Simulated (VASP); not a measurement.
A run of VASP 6.6.1 is set up as follows.

Contents of INCAR:

```
SYSTEM = CdTe
PREC     = Accurate       ! precision mode
ENCUT    = 500            ! plane-wave cutoff, eV
EDIFF    = 1E-6           ! SCF threshold, eV
ISMEAR   = 0              ! smearing method
SIGMA    = 0.02           ! smearing width, eV
LREAL    = .FALSE.        ! projectors in reciprocal space
LASPH    = .TRUE.         ! aspherical terms in the spheres
NELM     = 120            ! most SCF steps
ALGO     = Normal         ! electronic algorithm
ISIF     = 2              ! what is computed and relaxed
LWAVE    = .FALSE.        ! write WAVECAR
LCHARG   = .TRUE.         ! write CHGCAR
GGA      = CA             ! functional
LELF     = .TRUE.         ! ELF
LVHAR    = .TRUE.       
NBANDS   = 16             ! bands
GGA_COMPAT= .FALSE.
```

The input KPOINTS:

```
Automatic mesh
0
G
  10 10 10
  0 0 0
```

POSCAR

```
CdTe
1.0
    0.0000000000      3.2826364684      3.2826364684
    3.2826364684      0.0000000000      3.2826364684
    3.2826364684      3.2826364684      0.0000000000
Cd Te
1 1
Direct
    0.0000000000      0.0000000000      0.0000000000
    0.2500000000      0.2500000000      0.2500000000
```

Potentials or basis: VASP PAW LDA potentials, release 64 (Cd, Te).

Launch:

```bash
$ cat potpaw_LDA.64/Cd/POTCAR potpaw_LDA.64/Te/POTCAR > POTCAR
$ mpirun -np 1 vasp_std > vasp.out
```

Estimate the pressure.

-2.6 GPa.

What does it give for the band gap on the k mesh?

0.44 eV.

Caveat: semilocal functionals underestimate gaps, and a narrow one can read as zero; spin-orbit coupling is left out, which moves the levels of the heavy elements.

The LDA single point behind this (2 atoms in its input) took 35 s on one MPI rank of Intel Xeon 8481C. The host was shared with other jobs, which can slow a run.
